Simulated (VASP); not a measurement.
NaCl:

```xyz
2
Lattice="3.3455 0.0000 0.0000 -1.6727 2.8973 0.0000 0.0000 0.0000 5.5654" Properties=species:S:1:pos:R:3 pbc="T T T"
Na    0.0000    0.0000    2.7827
Cl    0.0000    0.0000    0.0000
```

The cell was generated, and may not be a known phase.

| Item | Value |
| --- | --- |
| Program | VASP 6.6.1 |
| Task | relaxation of cell and atoms |
| Functional | PBE |
| Potentials or basis | VASP PAW PBE potentials, release 64 (Na_sv, Cl) |
| Cutoff | 1130 eV |
| k mesh | 6 × 6 × 4 |
| Occupations | gaussian, width 0.1 eV |
| Spin | no spin polarisation |

At the start: pressure 0.6 GPa; volume 26.97 Å³/atom.

Q: How do energy, volume and symmetry change on relaxing?

A: Over 13 steps the energy falls by 632.0 meV/atom and the volume is 43.04 Å³/atom (+59.6 %); space group P6/mmm (No. 191, to 0.1 Å) before and after.

Step by step:
```tsv
step	energy change (eV)	largest force (eV/Å)	pressure (GPa)	volume (Å³)
1	0.0000	0.0000	0.57	53.94
2	-0.8054	0.0000	3.59	54.03
3	-0.8394	0.0000	5.06	53.87
4	-0.8382	0.0000	5.44	53.83
5	-1.0387	0.0000	2.91	61.83
6	-1.2312	0.0000	0.39	78.86
7	-0.5452	0.0000	-6.87	120.86
8	-1.2426	0.0000	0.10	81.43
9	-1.2502	0.0000	-0.62	87.45
10	-1.2510	0.0000	-0.47	86.23
11	-1.2446	0.0000	0.00	89.03
12	-1.2630	0.0000	-0.25	87.55
13	-1.2641	0.0000	0.00	86.09
```

Final structure:
```
CELL_PARAMETERS angstrom
4.48417 0.00000 0.00000
-2.24209 3.88341 0.00000
0.00000 0.00000 4.94355
ATOMIC_POSITIONS crystal
Na 0.00000 0.00000 0.50000
Cl 0.00000 0.00000 0.00000
```

Caveat: the volume moved by over 15 % at a fixed basis, so the end points are rough.

Time and hardware: the PBE cell relaxation behind this (2 atoms in its input) took 8.2 min of wall time on one MPI rank of Intel Xeon Platinum 8375C (Ice Lake). Command: `mpirun -np 1 vasp_std > vasp.out`. The host was shared, so the time is rough.
